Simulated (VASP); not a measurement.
# Os (Fd-3m) in VASP: further runs, part 2 of 2

VASP 6.6.1.

**3. Single point, r2SCAN (20.17 Å³/atom)**

This run uses another cell than the first one, of 20.17 Å³/atom.

The input, POSCAR:

```
Os
1.0
    0.0000000000      2.7219186266      2.7219186266
    2.7219186266      0.0000000000      2.7219186266
    2.7219186266      2.7219186266      0.0000000000
Os
2
Direct
    0.1250000000      0.1250000000      0.1250000000
    0.8750000000      0.8750000000      0.8750000000
```

The input, INCAR.step1:

```
SYSTEM = Os
PREC = Accurate
ENCUT = 520
ISMEAR = -1
SIGMA = 0.1
LREAL = .False.
LASPH = .True.
NELM = 60
NBANDS = 15
GGA = PE
ALGO = Normal
EDIFF = 1E-4
LWAVE = .True.
LCHARG = .False.
```

The input, INCAR.step2:

```
SYSTEM = Os
PREC = Accurate
ENCUT = 520
EDIFF = 1E-6
ISMEAR = -1
SIGMA = 0.1
LREAL = .False.
LASPH = .True.
NELM = 60
ALGO = Normal
ISIF = 2
LWAVE = .False.
LCHARG = .False.
METAGGA = R2SCAN
LMIXTAU = .True.
NBANDS = 15
ISTART = 1
```

The input, KPOINTS:

```
Automatic mesh
0
Gamma
  11 11 11
  0 0 0
```

Potentials or basis: VASP PAW PBE potentials, release 64 (Os).

Run with:

```console
$ cat potpaw_PBE.64/Os/POTCAR > POTCAR
$ cp INCAR.step1 INCAR
$ mpirun -np 1 vasp_std > vasp.out
$ cp INCAR.step2 INCAR
$ mpirun -np 1 vasp_std > vasp.out
```

OUTCAR:

```text
SYSTEM = Os
   PREC = Accurate
   ENCUT = 520
   EDIFF = 1E-6
   ISMEAR = -1
   LREAL = .False.
   LASPH = .True.
   NELM = 60
   ISIF = 2
   METAGGA = R2SCAN
   ISTART = 1

 ion  position               nearest neighbor table
   1  0.125  0.125  0.125-   2 2.36   2 2.36   2 2.36   2 2.36
   2  0.875  0.875  0.875-   1 2.36   1 2.36   1 2.36   1 2.36

  LATTYP: Found a face centered cubic cell.
 ALAT       =     5.4438372532

  Lattice vectors:

 A1 = (   0.0000000000,   2.7219186266,   2.7219186266)
 A2 = (   2.7219186266,   0.0000000000,   2.7219186266)
 A3 = (   2.7219186266,   2.7219186266,   0.0000000000)

Analysis of symmetry for initial positions (statically):
=====================================================================
 Subroutine PRICEL returns:
 Original cell was already a primitive cell.

 Routine SETGRP: Setting up the symmetry group for a
 face centered cubic supercell.

 Subroutine GETGRP returns: Found 48 space group operations
 (whereof 12 operations were pure point group operations)
 out of a pool of 48 trial point group operations.

[... 176 lines left out ...]
      4       0.8846      2.00000
      5       0.8846      2.00000
      6       0.8846      2.00000
      7       4.2984      1.99430
      8       4.2984      1.99430
      9       4.2984      1.99430
     10       7.7821      0.00000
     11       7.7821      0.00000
     12      17.1465      0.00000
     13      17.2760      0.00000
     14      18.4946      0.00000
[... 401 lines left out ...]
      2      -0.3968      2.00000
      3       0.3168      2.00000
      4       0.4899      2.00000
      5       1.0619      2.00000
      6       2.0338      2.00000
      7       3.3142      2.00000
      8       3.7102      1.99998
      9       5.0904      0.22562
     10       6.6745      0.00000
     11       8.0984      0.00000
     12      12.7764      0.00000
     13      13.3836      0.00000
     14      16.4743      0.00000
     15      17.3101      0.00000

 [... further k-points ...]

------------------------ aborting loop because EDIFF is reached ----------------------------------------

  FORCE on cell =-STRESS in cart. coord.  units (eV):
  Direction    XX          YY          ZZ          XY          YZ          ZX
  --------------------------------------------------------------------------------------
  -------------------------------------------------------------------------------------
  Total        2.1411946      2.1411946      2.1411946      0.0000000      0.0000000     -0.0000000
  in kB       85.0572434     85.0572434     85.0572434      0.0000000      0.0000000     -0.0000000
  external PRESSURE =      85.0572434 kB  Pullay stress =       0.0000000 kB

 VOLUME and BASIS-vectors are now :
 -----------------------------------------------------------------------------
  energy-cutoff  :      520.00
  volume of cell :       40.33
      direct lattice vectors                 reciprocal lattice vectors
     0.000000000  2.721918627  2.721918627    -0.183693956  0.183693956  0.183693956
     2.721918627  0.000000000  2.721918627     0.183693956 -0.183693956  0.183693956
     2.721918627  2.721918627  0.000000000     0.183693956  0.183693956 -0.183693956

 POSITION                                       TOTAL-FORCE (eV/Angst)
 -----------------------------------------------------------------------------------
      0.68048      0.68048      0.68048         0.000000     -0.000000     -0.000000
      4.76336      4.76336      4.76336        -0.000000      0.000000      0.000000
 -----------------------------------------------------------------------------------
    total drift:                               -0.000000      0.000000      0.000000

  FREE ENERGIE OF THE ION-ELECTRON SYSTEM (eV)
  ---------------------------------------------------
  free  energy   TOTEN  =      -103.5307394027 eV

  energy  without entropy=     -103.4783400956  energy(sigma->0) =     -103.50453975
```

OSZICAR.step1:

```text
N       E                     dE             d eps       ncg     rms          rms(c)
DAV:   1     0.888428955478E+02    0.88843E+02   -0.69879E+03  1680   0.970E+02
DAV:   2    -0.155229553398E+02   -0.10437E+03   -0.88820E+02  1806   0.294E+02
DAV:   3    -0.205905827451E+02   -0.50676E+01   -0.48451E+01  2114   0.564E+01
DAV:   4    -0.206413139361E+02   -0.50731E-01   -0.50613E-01  1869   0.591E+00
DAV:   5    -0.206415807776E+02   -0.26684E-03   -0.26683E-03  2135   0.428E-01    0.145E+01
DAV:   6    -0.201093012458E+02    0.53228E+00   -0.46705E-01  2044   0.523E+00    0.724E+00
DAV:   7    -0.199489592947E+02    0.16034E+00   -0.24174E-01  2079   0.361E+00    0.121E+00
DAV:   8    -0.199382364825E+02    0.10723E-01   -0.19202E-02  1736   0.114E+00    0.196E-01
DAV:   9    -0.199383324532E+02   -0.95971E-04   -0.25078E-04  1960   0.122E-01
   1 F= -.19938332E+02 E0= -.19910956E+02  d E =-.547538E-01
```

Wall time 2.5 min (1 thread of Intel Xeon 8481C, shared host); peak memory 0.19 GiB.

What came out:

| Property | Result |
| --- | --- |
| Free energy | -103.5307 eV |
| Pressure | 8.5 GPa |
| Band gap on the k mesh | zero (bands 8 and 9 overlap by 1.11 eV) |

Caveat: the cell stands under pressure; the PAW data sets were made with another functional, which shifts forces and pressure a little; spin-orbit coupling is left out, which moves the levels of the heavy elements.
